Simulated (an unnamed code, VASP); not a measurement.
## SnO: VASP beside the unnamed code

```
Sn O
1.0
     3.87003   -0.00006    0.00071
    -0.00009    3.86126   -0.00409
     0.00146   -0.00963   10.25758
Sn O
4 4
Direct
  0.99926 0.50272 0.11355
  0.00046 0.49840 0.61295
  0.50068 0.99728 0.38648
  0.49951 0.00158 0.88707
  0.00058 0.99774 0.49948
  0.99939 0.00205 0.00008
  0.50063 0.49795 0.49987
  0.49948 0.50227 0.00051
```

Change from the starting cell: cell x2, atoms moved at random (sigma 0.15 Å) and cell strained at random (1.5 %), then relaxed without symmetry.

Alike in both runs: functional PBE; k mesh 4 × 4 × 2; occupations gaussian, width 0.1 eV; no spin polarisation.

The unnamed code relaxed the structure, and its values are those at the end. VASP's run is a single point on that final structure, the one shown.

```csv
,VASP,unnamed code
version,VASP 6.6.1,unnamed code
potentials or method,"VASP PAW PBE potentials, release 64 (Sn_d, O_h)","scalar-relativistic, plane waves, PAW"
plane-wave cutoff (eV),1340,420
valence electrons in the cell,80,80
```

The unnamed code gave:

| Quantity | Value |
| --- | --- |
| gap on the k mesh at the Fermi level (eV) | 0.56 |
| least direct gap on the mesh (eV) | 1.79 |
| pressure (GPa) | 0.0 |
| rms of the force components (eV/Å) | 0.004 |

Q: Which values does VASP return?

A: gap on the k mesh at the Fermi level (eV): 0.57; least direct gap on the mesh (eV): 1.74; pressure (GPa): 0.1; rms of the force components (eV/Å): 0.025.

Cost of the runs:

- unnamed code: 40 s of wall time on 1 thread of an Intel Xeon 6975P-C (Granite Rapids), started by `dft run input.yaml --threads 1 --pin off --max-ram 2560MiB --backend cpu --events-out ev --progress --plain --runs-dir out`.

Each run was timed once on a shared host, so it is rough. The unnamed code's time covers its whole relaxation, of 6 steps. The unnamed code was a development build. These times show the scale of the cost.
